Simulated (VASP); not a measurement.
# ZnO (NiAs type) (P6_3/mmc) in VASP: single point with PBE

Aim: the single point of ZnO (NiAs type) with PBE.

Everything below comes from runs of VASP 6.6.1. Logs are shortened: lines on timing, memory, paths and dates and some standing lists are left out, and cuts for length are marked.

**1. The cell of the first run**

The structure is hexagonal, space group P6_3/mmc (No. 194). The conventional cell has a = 2.957 Å, b = 2.957 Å, c = 5.108 Å, α = 90.00°, β = 90.00°, γ = 120.00°. Zn (site symmetry -3m) has 6 O at 2.13 Å and 2 Zn at 2.55 Å within 2.8 Å. O (site symmetry -6m2) has 6 Zn at 2.13 Å within 2.8 Å.

**2. Single point, PBE**

File INCAR:

```
ALGO     = Normal         # electronic algorithm
EDIFF    = 1E-6           # SCF threshold, eV
ENCUT    = 1340           # plane-wave cutoff, eV
GGA      = PE             # functional
GGA_COMPAT= F            
ISIF     = 2              # what is computed and relaxed
ISMEAR   = -1             # smearing method
LASPH    = T              # aspherical terms in the spheres
LCHARG   = F              # write CHGCAR
LREAL    = F              # projectors in reciprocal space
LWAVE    = F              # write WAVECAR
NBANDS   = 26             # bands
NELM     = 120            # most SCF steps
PREC     = Accurate       # precision mode
SIGMA    = 0.08           # smearing width, eV
```

File KPOINTS:

```
k-points
0
Gamma
  11 11 7
```

File POSCAR:

```
ZnO
1.0
    2.9569815291      0.0000000000      0.0000000000
   -1.4784907646      2.5608211227      0.0000000000
    0.0000000000      0.0000000000      5.1083085340
Zn O
2 2
Direct
    0.0000000000      0.0000000000      0.0000000000
    0.0000000000      0.0000000000      0.5000000000
    0.3333333333      0.6666666667      0.2500000000
    0.6666666667      0.3333333333      0.7500000000
```

Potentials or basis: VASP PAW PBE potentials, release 64 (Zn, O_h).

Run with:

```console
> cat potpaw_PBE.64/Zn/POTCAR potpaw_PBE.64/O_h/POTCAR > POTCAR
> mpirun -np 1 vasp_std > vasp.out
```

OUTCAR:

```text
EDIFF = 1E-6
   ENCUT = 1340
   GGA = PE
   ISIF = 2
   ISMEAR = -1
   LASPH = T
   LREAL = F
   NELM = 120
   PREC = Accurate

 ion  position               nearest neighbor table
   1  0.000  0.000  0.000-   3 2.13   4 2.13   4 2.13   3 2.13   4 2.13   3 2.13   2 2.55   2 2.55

   2  0.000  0.000  0.500-   3 2.13   4 2.13   4 2.13   3 2.13   4 2.13   3 2.13   1 2.55   1 2.55

   3  0.333  0.667  0.250-   1 2.13   2 2.13   1 2.13   2 2.13   1 2.13   2 2.13
   4  0.667  0.333  0.750-   1 2.13   2 2.13   1 2.13   2 2.13   1 2.13   2 2.13

  LATTYP: Found a hexagonal cell.
 ALAT       =     2.9569815291
 C/A-ratio  =     1.7275415770

  Lattice vectors:

 A1 = (   2.9569815291,   0.0000000000,   0.0000000000)
 A2 = (  -1.4784907646,   2.5608211227,   0.0000000000)
 A3 = (   0.0000000000,   0.0000000000,   5.1083085340)

Analysis of symmetry for initial positions (statically):
=====================================================================
 Subroutine PRICEL returns:
 Original cell was already a primitive cell.

 Routine SETGRP: Setting up the symmetry group for a
 hexagonal supercell.

 Subroutine GETGRP returns: Found 24 space group operations
 (whereof 12 operations were pure point group operations)
 out of a pool of 24 trial point group operations.

The static configuration has the point symmetry D_3d.
 The point group associated with its full space group is D_6h.

Analysis of symmetry for dynamics (positions and initial velocities):
=====================================================================
 Subroutine PRICEL returns:
 Original cell was already a primitive cell.

 Routine SETGRP: Setting up the symmetry group for a
 hexagonal supercell.

 Subroutine GETGRP returns: Found 24 space group operations
 (whereof 12 operations were pure point group operations)
 out of a pool of 24 trial point group operations.

The dynamic configuration has the point symmetry D_3d.
 The point group associated with its full space group is D_6h.

 Subroutine INISYM returns: Found 24 space group operations
 (whereof 12 operations are pure point group operations),
 and found     1 'primitive' translations

----------------------------------------------------------------------------------------

                                     Primitive cell

  volume of cell :      38.6816

  direct lattice vectors                    reciprocal lattice vectors
     2.956981529  0.000000000  0.000000000     0.338182701  0.195249873  0.000000000
    -1.478490765  2.560821123  0.000000000     0.000000000  0.390499747  0.000000000
     0.000000000  0.000000000  5.108308534     0.000000000  0.000000000  0.195759515

  length of vectors
     2.956981529  2.956981529  5.108308534     0.390499747  0.390499747  0.195759515

  position of ions in fractional coordinates (direct lattice)
     0.000000000  0.000000000  0.000000000
     0.000000000  0.000000000  0.500000000
     0.333333333  0.666666667  0.250000000
     0.666666667  0.333333333  0.750000000

  ion indices of the primitive-cell ions
   primitive index   ion index
                 1           1
                 2           2
                 3           3
                 4           4

----------------------------------------------------------------------------------------

 KPOINTS: k-points

Automatic generation of k-mesh.
 Grid dimensions read from file:
 generate k-points for:   11   11    7

 Generating k-lattice:

  Cartesian coordinates                     Fractional coordinates (reciprocal lattice)
     0.030743882  0.017749988  0.000000000     0.090909091  0.000000000  0.000000000
     0.000000000  0.035499977  0.000000000     0.000000000  0.090909091  0.000000000
     0.000000000  0.000000000  0.027965645     0.000000000  0.000000000  0.142857143

  Length of vectors
     0.035499977  0.035499977  0.027965645

  Shift w.r.t. Gamma in fractional coordinates (k-lattice)
     0.000000000  0.000000000  0.000000000

 Subroutine IBZKPT returns following result:
 ===========================================

 Found     64 irreducible k-points:

 Following reciprocal coordinates:
            Coordinates               Weight
  0.000000  0.000000  0.000000      1.000000
  0.090909 -0.000000  0.000000      6.000000
  0.181818 -0.000000  0.000000      6.000000
  0.272727  0.000000  0.000000      6.000000
  0.363636  0.000000  0.000000      6.000000
  0.454545 -0.000000  0.000000      6.000000
[... 16 lines left out ...]
  0.090909  0.090909  0.142857     12.000000
  0.181818  0.090909  0.142857     24.000000
 [... further k-points ...]
   k-points           NKPTS =     64   k-points in BZ     NKDIM =     64   number of bands    NBANDS=     26
   number of dos      NEDOS =    301   number of ions     NIONS =      4
   total plane-waves  NPLWV =  82944
   dimension x,y,z NGX =    36 NGY =   36 NGZ =   64
   dimension x,y,z NGXF=    72 NGYF=   72 NGZF=  128
   ions per type =               2   2
   NGX,Y,Z   is equivalent  to a cutoff of  20.24, 20.24, 20.83 a.u.
   NGXF,Y,Z  is equivalent  to a cutoff of  40.48, 40.48, 41.66 a.u.
 SYSTEM =  unknown system
   PREC   = accura    normal or accurate (medium, high low for compatibility)
   ISTART =      0    job   : 0-new  1-cont  2-samecut
   ICHARG =      2    charge: 1-file 2-atom 10-const
   ISPIN  =      1    spin polarized calculation?
   LNONCOLLINEAR =      F non collinear calculations
   LSORBIT =      F    spin-orbit coupling
   LASPH  =      T    aspherical Exc in radial PAW
   ENCUT  = 1340.0 eV  98.49 Ry    9.92 a.u.   8.83  8.83 15.25*2*pi/ulx,y,z
   NELM   =    120;   NELMIN=  2; NELMDL= -5     # of ELM steps
   EDIFF  = 0.1E-05   stopping-criterion for ELM
   LREAL  =      F    real-space projection
   EDIFFG = 0.1E-04   stopping-criterion for IOM
   NSW    =      0    number of steps for IOM
   IBRION =     -1    ionic relax: 0-MD 1-quasi-New 2-CG
   NFREE  =      0    steps in history (QN), initial steepest desc. (CG)
   ISIF   =      2    stress and relaxation
   ISYM   =      2    0-nonsym 1-usesym 2-fastsym
   POTIM  = 0.5000    time-step for ionic-motion
   TEBEG  =    0.0;   TEEND  =   0.0 temperature during run
   PSTRESS=    0.0 pullay stress
   NELECT =      36.0000    total number of electrons
   NUPDOWN=      -1.0000    fix difference up-down
   EMIN   =  10.00;   EMAX   =-10.00  energy-range for DOS
   EFERMI =   0.00;   METHOD = LEGACY
   ISMEAR =    -1;   SIGMA  =   0.08  broadening in eV -4-tet -1-fermi 0-gaus
   EFERMI_NEDOS =   21; number of points for ismear=-14 and -15
   IALGO  =     38    algorithm
   IMIX   =      4    mixing-type and parameters
     AMIX     =   0.40;   BMIX     =  1.00
     AMIX_MAG =   1.60;   BMIX_MAG =  1.00
  volume/ion in A,a.u.               =       9.67        65.26
  Fermi-wavevector in a.u.,A,eV,Ry     =   1.598358  3.020458 34.759452  2.554748
  Thomas-Fermi vector in A             =   2.695820
   LORBIT       =      0    0 simple, 1 ext, 2 COOP (PROOUT), +10 PAW based schemes
   GGA     = PE    functional components
   LHFCALC =     F    Hartree Fock is set to
   AEXX    =    0.0000 exact exchange contribution
   IVDW    =     0    specifies the selected vdW correction
   LEPSILON=     F    determine dielectric tensor
   LRPA    =     F    only Hartree local field effects (RPA)
 non-spin polarized calculation
  energy-cutoff  :     1340.00
  volume of cell :       38.68
 maximum number of plane-waves:      4357
 NGX is ok and might be reduce to    36

 number of electron      35.9999996 magnetization

 Free energy of the ion-electron system (eV)
  ---------------------------------------------------
  ext. energy  EPLUGINS =         0.00000000
  ---------------------------------------------------
  free energy    TOTEN  =       -16.86825352 eV

  energy without entropy =      -16.86816118  energy(sigma->0) =      -16.86820735

 E-fermi :   3.8008     XC(G=0): -12.3466

 val. band max:        3.2590442065   @ k =   0.0000   0.0000   0.0000
 cond. band min:       4.0641331932   @ k =   0.0000   0.0000   0.0000
 fundamental gap:      0.8050889867
 Fermi energy:         3.8008197107

 k-point     1 :       0.0000    0.0000    0.0000
  band No.  band energies     occupation
      1     -15.4646      2.00000
      2     -14.1959      2.00000
      3      -4.3645      2.00000
      4      -2.6467      2.00000
      5      -2.6467      2.00000
      6      -2.4461      2.00000
[... 18 lines left out ...]
     25      21.3318      0.00000
     26      21.7112      0.00000

 k-point     2 :       0.0909   -0.0000    0.0000
  band No.  band energies     occupation
      1     -15.3769      2.00000
      2     -14.1655      2.00000
      3      -4.2188      2.00000
      4      -2.6327      2.00000
      5      -2.6258      2.00000
      6      -2.4485      2.00000
[... 18 lines left out ...]
     25      19.9481      0.00000
     26      20.4780      0.00000

 k-point     3 :       0.1818   -0.0000    0.0000
  band No.  band energies     occupation
      1     -15.1295      2.00000
      2     -14.0842      2.00000
      3      -3.8080      2.00000
      4      -2.5928      2.00000
      5      -2.5879      2.00000
      6      -2.5180      2.00000
[... 18 lines left out ...]
     25      18.0540      0.00000
     26      19.0565      0.00000

 k-point     4 :       0.2727    0.0000    0.0000
  band No.  band energies     occupation
      1     -14.7716      2.00000
      2     -13.9820      2.00000
      3      -3.2589      2.00000
      4      -2.9802      2.00000
      5      -2.6102      2.00000
      6      -2.5022      2.00000
[... 18 lines left out ...]
     25      17.7200      0.00000
     26      18.5280      0.00000
[... 496 lines left out ...]
      1     -14.0743      2.00000
      2     -13.9240      2.00000
      3      -4.1136      2.00000
      4      -3.0223      2.00000
      5      -2.6831      2.00000
      6      -2.3330      2.00000
[... 18 lines left out ...]
     25      16.4326      0.00000
     26      18.9165      0.00000

 k-point    23 :       0.0909    0.0909    0.1429
  band No.  band energies     occupation
      1     -15.1619      2.00000
      2     -14.1730      2.00000
      3      -3.8340      2.00000
      4      -2.5772      2.00000
      5      -2.5423      2.00000
      6      -2.4298      2.00000
[... 18 lines left out ...]
     25      18.0466      0.00000
     26      19.7956      0.00000

 k-point    24 :       0.1818    0.0909    0.1429
  band No.  band energies     occupation
      1     -14.8662      2.00000
      2     -14.0659      2.00000
      3      -3.4266      2.00000
      4      -2.7701      2.00000
      5      -2.5032      2.00000
      6      -2.4441      2.00000
[... 18 lines left out ...]
     25      17.3303      0.00000
     26      19.0764      0.00000

 [... further k-points ...]

------------------------ aborting loop because EDIFF is reached ----------------------------------------

  FORCE on cell =-STRESS in cart. coord.  units (eV):
  Direction    XX          YY          ZZ          XY          YZ          ZX
  --------------------------------------------------------------------------------------
  -------------------------------------------------------------------------------------
  Total        2.9677584      2.9677584      3.0205170     -0.0000000      0.0000000      0.0000000
  in kB      122.9232834    122.9232834    125.1085196     -0.0000000      0.0000000      0.0000000
  external PRESSURE =     123.6516955 kB  Pullay stress =       0.0000000 kB

 VOLUME and BASIS-vectors are now :
 -----------------------------------------------------------------------------
  energy-cutoff  :     1340.00
  volume of cell :       38.68
      direct lattice vectors                 reciprocal lattice vectors
     2.956981529  0.000000000  0.000000000     0.338182701  0.195249873  0.000000000
    -1.478490765  2.560821123  0.000000000     0.000000000  0.390499747  0.000000000
     0.000000000  0.000000000  5.108308534     0.000000000  0.000000000  0.195759515

 POSITION                                       TOTAL-FORCE (eV/Angst)
 -----------------------------------------------------------------------------------
      0.00000      0.00000      0.00000        -0.000000      0.000000      0.000000
      0.00000      0.00000      2.55415        -0.000000      0.000000      0.000000
     -0.00000      1.70721      1.27708        -0.000000     -0.000000     -0.000000
      1.47849      0.85361      3.83123         0.000000      0.000000      0.000000
 -----------------------------------------------------------------------------------
    total drift:                               -0.000000      0.000000     -0.000000

  FREE ENERGIE OF THE ION-ELECTRON SYSTEM (eV)
  ---------------------------------------------------
  free  energy   TOTEN  =       -16.8682535154 eV

  energy  without entropy=      -16.8681611791  energy(sigma->0) =      -16.86820735
```

Wall time 4 min (1 thread of Intel Xeon Platinum 8259CL at 2.50GHz (Skylake/Cascade Lake), shared host); peak memory 0.41 GiB.

What came out:

| Item | Value |
| --- | --- |
| Free energy | -16.8683 eV |
| Pressure | 12.4 GPa |
| Band gap on the k mesh | 0.81 eV |

Levels at points of the mesh, in eV from the valence-band top:
| k point | band 15 | band 16 | band 17 | band 18 | band 19 | band 20 | band 21 | band 22 |
| --- | --- | --- | --- | --- | --- | --- | --- | --- |
| (0.00, 0.00, 0.00) | -1.29 | -1.29 | 0.00 | 0.00 | 0.81 | 5.70 | 8.77 | 14.19 |

Caveat: the cell stands under pressure.
